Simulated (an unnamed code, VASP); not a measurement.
**One calculation of TaSi2, two programs**

```xyz
3
Lattice="-1.6332 1.6332 4.0758 1.6332 -1.6332 4.0758 1.6332 1.6332 -4.0758" Properties=species:S:1:pos:R:3 pbc="T T T"
Si    0.0000    0.0000    2.7031
Si    0.0000    0.0000    5.4485
Ta    0.0000    0.0000    0.0000
```

Alike in both runs: functional r2SCAN; k mesh 18 × 18 × 18; occupations gaussian, width 0.1 eV; no spin polarisation.

The unnamed code relaxed the structure, and its values are those at the end. VASP's run is a single point on that final structure, the one shown.

|  | VASP | unnamed code |
| --- | --- | --- |
| version | VASP 6.6.1 | unnamed code |
| potentials or method | VASP PAW PBE potentials, release 64 (Si, Ta_pv) | scalar-relativistic, plane waves, PAW |
| plane-wave cutoff (eV) | 520 | 500 |
| valence electrons in the cell | 19 | 21 |

```csv
,VASP,unnamed code,unnamed code less VASP
gap on the k mesh at the Fermi level (eV),none,none,-
pressure (GPa),0.4,0.1,-0.30
rms of the force components (eV/Å),0.000,0.003,+0.0034
```

VASP's potentials were made for PBE, not for r2SCAN. A gap of «none» marks a metal or a gap that the smearing closes. VASP's potentials hold 19 valence electrons a cell and the unnamed code's 21, so a difference there can come from the potentials and not from the codes.

Neither program's run includes spin-orbit coupling.

Run times:

|  | unnamed code | VASP |
| --- | --- | --- |
| wall time | 68 s | not given |
| run on | 1 thread | 1 core |
| processor | Intel Xeon at 2.7 GHz | Intel Xeon 8259CL |
| launch command | `dft run input.yaml --threads 1 --pin off --max-ram 2560MiB --backend cpu --events-out ev --progress --plain --runs-dir out` | `mpirun -np 1 vasp_std > vasp.out` |

Each run was timed once on a host shared with other jobs, which can slow it. The unnamed code's time covers its whole relaxation, of 2 steps. The unnamed code was a development build.
